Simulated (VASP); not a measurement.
Zr2C: single point with PBE

Zr2C:

```
Zr C
1.0
     3.33655   -0.00044   -0.00215
    -1.67209    0.95536    5.38849
     0.00089   -5.77646    0.00799
Zr C
4 2
Direct
  0.38283 0.76674 0.12823
  0.88286 0.76677 0.62823
  0.11716 0.23326 0.37177
  0.61714 0.23323 0.87176
  0.00000 0.99999 0.99999
  0.50001 0.00002 0.50001
```

```
Program                : VASP 6.6.1
Task                   : single point
Functional             : PBE
Potentials or basis    : VASP PAW PBE potentials, release 64 (Zr_sv, C)
Cutoff                 : 520 eV
k mesh                 : 6 × 6 × 4
Occupations            : gaussian, width 0.2 eV
Spin                   : no spin polarisation
Dipole correction      : no
Further INCAR settings : ALGO = Normal; EDIFF = 1e-06; NBANDS = 37
```

```json
{
  "Pressure": "0.0 GPa",
  "Largest force": "0.016 eV/Å",
  "Band gap on the k mesh": "zero (bands 28 and 29 overlap by 0.78 eV)"
}
```

Forces on the atoms (eV/Å):
```
Zr   0.004  0.005 -0.011
Zr   0.004  0.006 -0.013
Zr  -0.004 -0.005  0.011
Zr  -0.004 -0.007  0.014
C    0.000 -0.001  0.000
C    0.000  0.001 -0.001
```

Levels at points of the mesh, in eV from the Fermi level:
```tsv
k point	band 24	band 25	band 26	band 27	band 28	band 29	band 30	band 31	band 32	band 33
(0.00, 0.00, 0.00)	-2.42	-2.05	-1.44	-0.78	0.20	0.78	0.79	1.12	2.61	2.81
(0.50, 0.00, 0.00)	-2.69	-0.86	-0.86	-0.65	-0.65	0.31	0.31	1.03	1.03	3.33
(0.00, 0.50, 0.00)	-2.57	-1.94	-1.10	-0.62	0.02	1.07	1.14	1.15	2.60	2.62
(0.50, 0.50, 0.00)	-2.69	-0.86	-0.86	-0.66	-0.66	0.31	0.31	1.05	1.05	3.34
(0.00, 0.00, 0.50)	-2.47	-1.33	-1.33	-0.45	-0.45	0.73	0.73	1.61	1.62	1.86
(0.50, 0.00, 0.50)	-2.42	-1.94	-1.44	-0.79	-0.63	0.23	1.09	2.61	2.82	3.46
(0.00, 0.50, 0.50)	-2.49	-1.35	-1.35	-0.69	-0.69	0.18	0.18	1.96	1.96	2.56
(0.50, 0.50, 0.50)	-2.42	-1.94	-1.44	-0.79	-0.63	0.21	1.11	2.62	2.81	3.46
```

It took 2.2 min on 1 thread of Intel(R) Xeon(R) 6975P-C (Granite Rapids) (shared host), peak memory 0.38 GiB.
